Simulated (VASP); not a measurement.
GaN:

```
Ga N
1.0
     3.07601    0.00000    0.00000
    -1.53800    2.66390    0.00000
     0.00000    0.00000    5.21230
Ga N
2 2
Direct
  0.33333 0.66667 0.00031
  0.66667 0.33333 0.50031
  0.33333 0.66667 0.37669
  0.66667 0.33333 0.87669
```

This cell differs from its parent crystal: strained cell.

| Item | Value |
| --- | --- |
| Program | VASP 6.6.1 |
| Task | relaxation of the atoms |
| Functional | LDA |
| Potentials or basis | VASP PAW LDA potentials, release 64 (Ga_d, N) |
| Cutoff | 520 eV |
| k mesh | 9 × 9 × 6 |
| Occupations | gaussian, width 0.02 eV |
| Spin | no spin polarisation |

At the start: pressure 9.3 GPa; volume 10.68 Å³/atom.

Task: How do energy, volume and symmetry change on relaxing?

Result: Over 3 steps the energy falls by 4.4 meV/atom at a fixed cell; space group P6_3mc (No. 186, to 0.1 Å) before and after.

The path:
```csv
step,energy change (eV),largest force (eV/Å),pressure (GPa)
1,0.0000,0.4652,9.27
2,-0.0167,0.1165,8.55
3,-0.0176,0.0002,8.64
```

Final structure:
```
CELL_PARAMETERS angstrom
3.07601 0.00000 0.00000
-1.53800 2.66390 0.00000
0.00000 0.00000 5.21230
ATOMIC_POSITIONS crystal
Ga 0.33333 0.66667 0.00383
Ga 0.66667 0.33333 0.50383
N 0.33333 0.66667 0.37317
N 0.66667 0.33333 0.87317
```

Caveat: the cell differs from its parent crystal (strained cell).

The LDA relaxation behind this (4 atoms in its input) took 2.6 min (wall time) on one MPI rank of virtual AMD Turin. Command: `mpirun -np 1 vasp_std > vasp.out`. The host was shared with other jobs, which can slow a run.
